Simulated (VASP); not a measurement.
CaO:

```
CELL_PARAMETERS angstrom
1.86289 1.07554 5.97969
-1.86289 1.07554 5.97969
0.00000 -2.15108 5.97969
ATOMIC_POSITIONS crystal
Ca 0.99938 0.99938 0.99938
Ca 0.49938 0.49938 0.49938
O 0.37562 0.37562 0.37562
O 0.87562 0.87562 0.87562
```

| Quantity | Value |
| --- | --- |
| Program | VASP 6.6.1 |
| Task | relaxation of cell and atoms |
| Functional | r2SCAN |
| Potentials or basis | VASP PAW PBE potentials, release 64 (Ca_sv, O) |
| Cutoff | 600 eV |
| k mesh | 6 × 6 × 6 |
| Occupations | gaussian, width 0.02 eV |
| Spin | no spin polarisation |

At the start: pressure -0.3 GPa; volume 17.97 Å³/atom.

Q: Where does the relaxation end?

A: Over 3 steps the energy falls by 3.7 meV/atom and the volume is 17.89 Å³/atom (-0.4 %); space group F-43m (No. 216, to 0.1 Å) before and after.

Step by step:
| step | energy change (eV) | largest force (eV/Å) | pressure (GPa) | volume (Å³) |
| --- | --- | --- | --- | --- |
| 1 | 0.0000 | 0.2796 | -0.29 | 71.89 |
| 2 | -0.0147 | 0.0342 | -0.02 | 71.54 |
| 3 | -0.0149 | 0.0062 | -0.06 | 71.57 |

Final structure:
```
Ca O
1.0
     1.85012    1.06817    6.03584
    -1.85012    1.06817    6.03584
     0.00000   -2.13634    6.03584
Ca O
2 2
Direct
  0.00006 0.00006 0.00006
  0.50006 0.50006 0.50006
  0.37494 0.37494 0.37494
  0.87494 0.87494 0.87494
```

Caveat: the PAW data sets were made with another functional, which shifts forces and pressure a little.

Run time: the r2SCAN cell relaxation behind this (4 atoms in its input) needed 20 min (wall time) on one MPI rank of AMD EPYC 9R45 (Zen 5). The command was `mpirun -np 1 vasp_std > vasp.out`. The host was shared with other jobs.
